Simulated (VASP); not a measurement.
Here is a VASP 6.6.1 calculation.

Contents of INCAR:

```
PREC = Accurate
ENCUT = 600
EDIFF = 1E-6
ISMEAR = -1
SIGMA = 0.05
LREAL = F
LASPH = T
NELM = 60
ALGO = Normal
ISIF = 3
LWAVE = F
LCHARG = F
GGA = PS
IBRION = 2
NSW = 80
EDIFFG = -0.01
PSTRESS = 300.0
```

The input KPOINTS:

```
regular mesh
0
Gamma
  8 8 4
```

Contents of POSCAR:

```
Ge
1.0
    3.9975858431      0.0000000000      0.0000000000
   -1.9987929216      3.4620108940      0.0000000000
    0.0000000000      0.0000000000      6.5993779500
Ge
4
Direct
    0.3333333333      0.6666666667      0.9370987500
    0.6666666667      0.3333333333      0.4370987500
    0.3333333333      0.6666666667      0.5629012500
    0.6666666667      0.3333333333      0.0629012500
```

Potentials or basis: VASP PAW PBE potentials, release 64 (Ge_d).

The run is started by

```bash
$ cat potpaw_PBE.64/Ge_d/POTCAR > POTCAR
$ mpirun -np 1 vasp_std > vasp.out
```

Q: Estimate the band gap on the k mesh.

A: Zero (bands 28 and 29 overlap by 0.11 eV).

Q: Predict the relaxed cell.

A: a = 3.672 Å, b = 3.672 Å, c = 6.094 Å, α = 90.00°, β = 90.00°, γ = 120.00°.

Q: Estimate the relaxed volume.

A: 17.79 Å³/atom.

Step by step:
| step | energy change (eV) | largest force (eV/Å) | pressure (GPa) | volume (Å³) |
| --- | --- | --- | --- | --- |
| 1 | 0.0000 | 0.0046 | -0.11 | 91.33 |
| 2 | 17.1838 | 0.7057 | 228.30 | 45.54 |
| 3 | 1.0937 | 0.0997 | 24.42 | 73.46 |
| 4 | 1.3206 | 0.1108 | 27.52 | 72.06 |
| 5 | 1.5110 | 0.1195 | 30.28 | 71.00 |
| 6 | 1.4413 | 0.1164 | 29.43 | 71.38 |
| 7 | 1.4437 | 0.0443 | 29.33 | 71.36 |
| 8 | 1.4432 | 0.0222 | 29.39 | 71.36 |
| 9 | 1.4931 | 0.0134 | 30.06 | 71.09 |
| 10 | 1.5079 | 0.0233 | 30.57 | 71.01 |
| 11 | 1.4975 | 0.0175 | 30.16 | 71.07 |
| 12 | 1.4995 | 0.0173 | 30.25 | 71.06 |
| 13 | 1.4903 | 0.0304 | 30.11 | 71.10 |
| 14 | 1.4847 | 0.0381 | 30.01 | 71.13 |
| 15 | 1.4788 | 0.0031 | 29.94 | 71.16 |

Caveat: the cell is relaxed towards a set pressure, so the run minimises the enthalpy, not the energy; the volume moved by over 15 % at a fixed basis, so the end points are rough; semilocal functionals underestimate gaps, and a narrow one can read as zero; the PAW data sets were made with another functional, which shifts forces and pressure a little.

Time and hardware: the PBEsol cell relaxation behind this (4 atoms in its input) took 4.9 min on one MPI rank of Intel Xeon 6975P-C (Granite Rapids). The host was shared with other jobs, which can slow a run.
